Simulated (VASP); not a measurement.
# CuSi16C16 (a cell with a defect) in VASP: single point with PBE

Aim: the single point of CuSi16C16 (a cell with a defect) with PBE.

All numbers are computed with VASP 6.6.1; they aren't measurements. Logs are shortened: lines on timing, memory, paths and dates and some standing lists are left out, and cuts for length are marked.

## Step 1: The cell of the first run

The cell holds a defect, 33 atoms: a = 7.586 Å, b = 7.586 Å, c = 7.586 Å, α = 109.47°, β = 109.47°, γ = 109.47°.

## Step 2: Single point, PBE

INCAR

```
PREC = Accurate
ENCUT = 520
EDIFF = 1E-6
ISMEAR = -1
SIGMA = 0.01
LREAL = Auto
LASPH = True
NELM = 120
ALGO = Normal
ISIF = 2
LWAVE = False
LCHARG = False
GGA = PE
NELECT = 138.0
NBANDS = 92
GGA_COMPAT = False
```

KPOINTS

```
Automatic mesh
0
Gamma
  1 1 1
  0.25 0.25 0.25
```

POSCAR

```
CuSi16C16
1.0
   -4.3797050000      4.3797050000     -4.3797050000
    4.3797050000      4.3797050000      4.3797050000
    4.3797050000     -4.3797050000     -4.3797050000
Si C Cu
16 16 1
Direct
    0.0001081123     -0.0012186894      0.7504510007
    0.0000853939      0.2484879689      0.5009702708
    0.0002471628      0.5137125674      0.2869944437
    0.0000877913      0.7552576030      0.0015683705
    0.2458800307      0.0012102413      0.5015551276
    0.2511469380      0.2498363474      0.2525750022
    0.2854134011      0.5139705756      0.0010518973
    0.2543363080      0.7554642379      0.7556471269
    0.5002310658      0.0012974618      0.2473709987
    0.4996916459      0.2484728994      0.0015243036
    0.4999825331      0.5011692568      0.7472534109
    0.5005276611      0.7488941607      0.5019404275
    0.7490383485     -0.0012176619      0.0014953062
    0.7147060133      0.2286140277      0.7159127156
    0.7458502342      0.5012162920      0.5014334299
    0.7543260334      0.7554233676      0.2557848074
    0.0000995501      0.0017706672      0.0014770401
    0.0001000067      0.2448186579      0.7438214446
    0.0000635888      0.5025555374      0.5182500876
    0.0001043449      0.7538215473      0.2567798516
    0.2500754046      0.0009449267      0.7515389735
    0.2500843093      0.2508503427      0.5014266943
    0.2573582011      0.5023660269      0.2593272835
    0.2553842097      0.7539989566      0.0014949637
    0.4834924955     -0.0141773247      0.4849150799
    0.4999818481      0.2508946379      0.2515063229
    0.5167117420      0.5024326981      0.0015626623
    0.5002081190      0.7509935030      0.7516241391
    0.7501184441      0.0008661542      0.2514205865
    0.7427422623      0.2449953821      0.0018306027
    0.7448139772      0.4986916927      0.7462440963
    0.7501273488      0.7509761502      0.5015784168
    0.0001238668      0.4373052523      0.0013595665
```

Potentials or basis: VASP PAW PBE potentials, release 64 (Si, C, Cu).

Run with:

```sh
cat potpaw_PBE.64/Si/POTCAR potpaw_PBE.64/C/POTCAR potpaw_PBE.64/Cu/POTCAR > POTCAR
mpirun -np 1 vasp_std > vasp.out
```

OUTCAR:

```text
PREC = Accurate
   ENCUT = 520
   EDIFF = 1E-6
   ISMEAR = -1
   LREAL = Auto
   LASPH = True
   NELM = 120
   ISIF = 2
   GGA = PE
   NELECT = 138.0

 ion  position               nearest neighbor table
   1  0.000  0.999  0.750-  18 1.88  21 1.89  32 1.89  17 1.90   4 3.06  16 3.06   5 3.06   8 3.08
                            15 3.08   2 3.09  12 3.09  10 3.09  13 3.11   6 3.11
   2  0.000  0.248  0.501-  18 1.85  19 1.89  29 1.89  22 1.89   3 2.98  16 3.05   5 3.05   1 3.09
                             6 3.09  13 3.09   9 3.10  11 3.10   7 3.11  14 3.11  15 3.14   8 3.14
   3  0.000  0.514  0.287-  19 1.78  20 1.91  33 2.05  23 2.06  30 2.06   8 2.91  15 2.91   2 2.98
                             5 3.03  16 3.03  12 3.11  10 3.11
   4  0.000  0.755  0.002-  17 1.87  20 1.94  31 1.94  24 1.94  33 2.41  13 3.06   6 3.06   1 3.06
                            16 3.10   5 3.10  11 3.10  15 3.10   9 3.10   8 3.10
   5  0.246  0.001  0.502-  20 1.87  22 1.88  21 1.89  25 1.89  14 2.91   3 3.03  16 3.04   2 3.05
                             1 3.06   6 3.08   8 3.10  10 3.10   4 3.10  11 3.10  12 3.14
   6  0.251  0.250  0.253-  23 1.88  26 1.89  22 1.89  17 1.90   4 3.06  11 3.06  15 3.06   5 3.08
                             9 3.08  12 3.09   2 3.09  10 3.09  13 3.11   1 3.11
   7  0.285  0.514  0.001-  27 1.78  24 1.91  33 2.05  18 2.06  23 2.07  11 2.90  16 2.91  10 2.98
                             8 3.02   9 3.03   2 3.11  12 3.11
   8  0.254  0.755  0.756-  24 1.87  21 1.88  19 1.89  28 1.89   3 2.91   7 3.02   9 3.05  10 3.05
                            13 3.06   1 3.08   5 3.10  12 3.10  11 3.10   4 3.10   2 3.14
   9  0.500  0.001  0.247-  24 1.87  26 1.88  29 1.89  25 1.89  14 2.91   7 3.03   8 3.05  10 3.05
[... 16 lines left out ...]
  18  0.000  0.245  0.744-   2 1.85   1 1.88  33 2.01   7 2.06  14 2.06
  19  0.000  0.503  0.518-   3 1.78  15 1.89   8 1.89   2 1.89
  20  0.000  0.754  0.257-   5 1.87  16 1.87   3 1.91   4 1.94
  21  0.250  0.001  0.752-   8 1.88   5 1.89   1 1.89  10 1.89
  22  0.250  0.251  0.501-   5 1.88  11 1.89   6 1.89   2 1.89
  23  0.257  0.502  0.259-  12 1.85   6 1.88  33 2.01   3 2.06   7 2.07
  24  0.255  0.754  0.001-   8 1.87   9 1.87   7 1.91   4 1.94
  25  0.483  0.986  0.485-  14 1.78   9 1.89   5 1.89  12 1.89
  26  0.500  0.251  0.252-   9 1.88  15 1.89   6 1.89  10 1.89
  27  0.517  0.502  0.002-   7 1.78  16 1.89  11 1.89  10 1.89
  28  0.500  0.751  0.752-  11 1.88   8 1.89  13 1.89  12 1.89
  29  0.750  0.001  0.251-  16 1.88   9 1.89  13 1.89   2 1.89
  30  0.743  0.245  0.002-  10 1.85  13 1.88  33 2.01   3 2.06  14 2.06
  31  0.745  0.499  0.746-  11 1.87  15 1.87  14 1.91   4 1.94
  32  0.750  0.751  0.502-  15 1.88  16 1.89   1 1.89  12 1.89
  33  0.000  0.437  0.001-  18 2.01  23 2.01  30 2.01  14 2.05   7 2.05   3 2.05   4 2.41

  LATTYP: Found a body centered cubic cell.
 ALAT       =     8.7594100000

  Lattice vectors:

 A1 = (  -4.3797050000,   4.3797050000,  -4.3797050000)
 A2 = (   4.3797050000,   4.3797050000,   4.3797050000)
 A3 = (   4.3797050000,  -4.3797050000,  -4.3797050000)

Analysis of symmetry for initial positions (statically):
=====================================================================
 Subroutine PRICEL returns:
 Original cell was already a primitive cell.

 Routine SETGRP: Setting up the symmetry group for a
 body centered cubic supercell.

 Subroutine GETGRP returns: Found  1 space group operations
 (whereof  1 operations were pure point group operations)
 out of a pool of 48 trial point group operations.

The static configuration has the point symmetry C_1 .

Analysis of symmetry for dynamics (positions and initial velocities):
=====================================================================
 Subroutine PRICEL returns:
 Original cell was already a primitive cell.

 Routine SETGRP: Setting up the symmetry group for a
 body centered cubic supercell.

 Subroutine GETGRP returns: Found  1 space group operations
 (whereof  1 operations were pure point group operations)
 out of a pool of 48 trial point group operations.

The dynamic configuration has the point symmetry C_1 .

 Subroutine INISYM returns: Found  1 space group operations
 (whereof  1 operations are pure point group operations),
 and found     1 'primitive' translations

----------------------------------------------------------------------------------------

                                     Primitive cell

  volume of cell :     336.0428

  direct lattice vectors                    reciprocal lattice vectors
    -4.379705000  4.379705000 -4.379705000     0.000000000  0.114162940 -0.114162940
     4.379705000  4.379705000  4.379705000     0.114162940  0.114162940  0.000000000
     4.379705000 -4.379705000 -4.379705000     0.114162940  0.000000000 -0.114162940

  length of vectors
     7.585871582  7.585871582  7.585871582     0.161450778  0.161450778  0.161450778

  position of ions in fractional coordinates (direct lattice)
     0.000108112  0.998781311  0.750451001
     0.000085394  0.248487969  0.500970271
     0.000247163  0.513712567  0.286994444
     0.000087791  0.755257603  0.001568371
     0.245880031  0.001210241  0.501555128
     0.251146938  0.249836347  0.252575002
[... 25 lines left out ...]
     0.750127349  0.750976150  0.501578417
     0.000123867  0.437305252  0.001359566

  ion indices of the primitive-cell ions
   primitive index   ion index
                 1           1
                 2           2
                 3           3
                 4           4
                 5           5
                 6           6
[... 25 lines left out ...]
                32          32
                33          33

----------------------------------------------------------------------------------------

 KPOINTS: Automatic mesh

Automatic generation of k-mesh.
 Grid dimensions read from file:
 generate k-points for:    1    1    1

 Generating k-lattice:

  Cartesian coordinates                     Fractional coordinates (reciprocal lattice)
     0.000000000  0.114162940 -0.114162940     1.000000000  0.000000000  0.000000000
     0.114162940  0.114162940  0.000000000     0.000000000  1.000000000  0.000000000
     0.114162940  0.000000000 -0.114162940     0.000000000  0.000000000  1.000000000

  Length of vectors
     0.161450778  0.161450778  0.161450778

  Shift w.r.t. Gamma in fractional coordinates (k-lattice)
     0.250000000  0.250000000  0.250000000

 Subroutine IBZKPT returns following result:
 ===========================================

 Found      1 irreducible k-points:

 Following reciprocal coordinates:
            Coordinates               Weight
  0.250000  0.250000  0.250000      2.000000
   k-points           NKPTS =      1   k-points in BZ     NKDIM =      1   number of bands    NBANDS=     92
   number of dos      NEDOS =    301   number of ions     NIONS =     33
   total plane-waves  NPLWV = 175616
   dimension x,y,z NGX =    56 NGY =   56 NGZ =   56
   dimension x,y,z NGXF=   112 NGYF=  112 NGZF=  112
   ions per type =              16  16   1
   NGX,Y,Z   is equivalent  to a cutoff of  12.27, 12.27, 12.27 a.u.
   NGXF,Y,Z  is equivalent  to a cutoff of  24.55, 24.55, 24.55 a.u.
 SYSTEM =  unknown system
   PREC   = accura    normal or accurate (medium, high low for compatibility)
   ISTART =      0    job   : 0-new  1-cont  2-samecut
   ICHARG =      2    charge: 1-file 2-atom 10-const
   ISPIN  =      1    spin polarized calculation?
   LNONCOLLINEAR =      F non collinear calculations
   LSORBIT =      F    spin-orbit coupling
   LASPH  =      T    aspherical Exc in radial PAW
   ENCUT  =  520.0 eV  38.22 Ry    6.18 a.u.  14.10 14.10 14.10*2*pi/ulx,y,z
   NELM   =    120;   NELMIN=  2; NELMDL= -5     # of ELM steps
   EDIFF  = 0.1E-05   stopping-criterion for ELM
   LREAL  =      T    real-space projection
   EDIFFG = 0.1E-04   stopping-criterion for IOM
   NSW    =      0    number of steps for IOM
   IBRION =     -1    ionic relax: 0-MD 1-quasi-New 2-CG
   NFREE  =      0    steps in history (QN), initial steepest desc. (CG)
   ISIF   =      2    stress and relaxation
   ISYM   =      2    0-nonsym 1-usesym 2-fastsym
   POTIM  = 0.5000    time-step for ionic-motion
   TEBEG  =    0.0;   TEEND  =   0.0 temperature during run
   PSTRESS=    0.0 pullay stress
   NELECT =     138.0000    total number of electrons
   NUPDOWN=      -1.0000    fix difference up-down
   EMIN   =  10.00;   EMAX   =-10.00  energy-range for DOS
   EFERMI =   0.00;   METHOD = LEGACY
   ISMEAR =    -1;   SIGMA  =   0.01  broadening in eV -4-tet -1-fermi 0-gaus
   EFERMI_NEDOS =   21; number of points for ismear=-14 and -15
   IALGO  =     38    algorithm
   IMIX   =      4    mixing-type and parameters
     AMIX     =   0.40;   BMIX     =  1.00
     AMIX_MAG =   1.60;   BMIX_MAG =  1.00
  volume/ion in A,a.u.               =      10.18        68.72
  Fermi-wavevector in a.u.,A,eV,Ry     =   1.216848  2.299509 20.146406  1.480719
  Thomas-Fermi vector in A             =   2.352188
   LORBIT       =      0    0 simple, 1 ext, 2 COOP (PROOUT), +10 PAW based schemes
   GGA     = PE    functional components
[... 5 lines left out ...]
 non-spin polarized calculation
  energy-cutoff  :      520.00
  volume of cell :      336.04
 maximum number of plane-waves:      9024
 NGX is ok and might be reduce to    56

 number of electron     138.0000002 magnetization

 Free energy of the ion-electron system (eV)
  ---------------------------------------------------
  ext. energy  EPLUGINS =         0.00000000
  ---------------------------------------------------
  free energy    TOTEN  =      -245.94575304 eV

  energy without entropy =     -245.94575304  energy(sigma->0) =     -245.94575304

 E-fermi :   8.4975     XC(G=0): -11.4471

 val. band max:        8.2112589528   @ k =   0.2500   0.2500   0.2500
 cond. band min:      11.5765175447   @ k =   0.2500   0.2500   0.2500
 fundamental gap:      3.3652585918
 Fermi energy:         8.4974801484

 k-point     1 :       0.2500    0.2500    0.2500
  band No.  band energies     occupation
      1      -6.0014      2.00000
      2      -5.9189      2.00000
      3      -5.9171      2.00000
      4      -5.7786      2.00000
      5      -3.3995      2.00000
      6      -3.3967      2.00000
[... 73 lines left out ...]
     80      12.1150      0.00000
     81      12.1162      0.00000
 [bands above 81 left out]

------------------------ aborting loop because EDIFF is reached ----------------------------------------

  FORCE on cell =-STRESS in cart. coord.  units (eV):
  Direction    XX          YY          ZZ          XY          YZ          ZX
  --------------------------------------------------------------------------------------
  -------------------------------------------------------------------------------------
  Total        6.6166462      6.6268982      6.6284470     -3.5341382     -3.4608507     -3.5432645
  in kB       31.5466995     31.5955788     31.6029630    -16.8499859    -16.5005674    -16.8934979
  external PRESSURE =      31.5817471 kB  Pullay stress =       0.0000000 kB

 VOLUME and BASIS-vectors are now :
 -----------------------------------------------------------------------------
  energy-cutoff  :      520.00
  volume of cell :      336.04
      direct lattice vectors                 reciprocal lattice vectors
    -4.379705000  4.379705000 -4.379705000     0.000000000  0.114162940 -0.114162940
     4.379705000  4.379705000  4.379705000     0.114162940  0.114162940  0.000000000
     4.379705000 -4.379705000 -4.379705000     0.114162940  0.000000000 -0.114162940

 POSITION                                       TOTAL-FORCE (eV/Angst)
 -----------------------------------------------------------------------------------
      7.66065      1.08809      1.08714        -0.004075     -0.001967     -0.001337
      3.28203     -1.10542     -1.10617         0.012857     -0.000596      0.000041
      3.50578      0.99404      0.99188         0.020316      0.014021      0.023245
      3.31429      3.30132      3.30055        -0.008373      0.000477     -0.000636
      1.12508     -1.11448     -3.26825        -0.009953      0.008759     -0.010603
      1.10046      1.08795     -1.11194        -0.002551     -0.005388      0.009107
[... 25 lines left out ...]
      2.20048      4.37763     -2.19305         0.016899      0.001046     -0.008517
      1.92068      1.90986      1.90877         0.008276     -0.005702     -0.008544
 -----------------------------------------------------------------------------------
    total drift:                                0.066942     -0.008788     -0.012084

  FREE ENERGIE OF THE ION-ELECTRON SYSTEM (eV)
  ---------------------------------------------------
  free  energy   TOTEN  =      -245.9457530358 eV

  energy  without entropy=     -245.9457530358  energy(sigma->0) =     -245.94575304
```

Wall time 1.7 min (1 thread of Intel Xeon (Emerald Rapids), shared host); peak memory 0.41 GiB.

Results:

* Free energy: -245.9458 eV
* Largest force: 0.034 eV/Å

Forces on the atoms (eV/Å):
```
Si  -0.004 -0.002 -0.001
Si   0.013 -0.001  0.000
Si   0.020  0.014  0.023
Si  -0.008  0.000 -0.001
Si  -0.010  0.009 -0.011
Si  -0.003 -0.005  0.009
Si   0.012 -0.004 -0.016
Si  -0.007 -0.002  0.004
Si   0.001 -0.010 -0.005
Si   0.000  0.019  0.001
Si   0.001 -0.006 -0.010
Si   0.002 -0.002  0.021
Si  -0.004  0.007 -0.005
Si   0.003 -0.011  0.006
Si  -0.008  0.004  0.000
Si  -0.009 -0.011  0.009
C    0.010  0.002  0.002
C   -0.013  0.005  0.003
C   -0.028 -0.007 -0.009
C   -0.013  0.001  0.000
C    0.018 -0.007  0.000
C    0.012  0.000  0.003
C   -0.015  0.024 -0.019
C    0.000 -0.005  0.007
C   -0.013 -0.002 -0.002
C    0.015 -0.001 -0.001
C   -0.016  0.002 -0.001
C    0.013  0.002 -0.001
C    0.012  0.005 -0.002
C   -0.006 -0.021  0.015
C    0.001  0.008 -0.005
C    0.017  0.001 -0.009
Cu   0.008 -0.006 -0.009
```

Levels at points of the mesh, in eV from the Fermi level:
```tsv
k point	band 66	band 67	band 68	band 69	band 70	band 71	band 72	band 73
(0.25, 0.25, 0.25)	-0.65	-0.65	-0.29	-0.29	3.08	3.24	3.24	3.31
```

Caveat: the k points lie up to 1.01 Å⁻¹ apart, too coarse for converged energies, forces and pressures; the cell carries a net charge on a neutralising background, which shifts energy and pressure; the cell is charged against a uniform background, so pressure and absolute levels hang on convention.
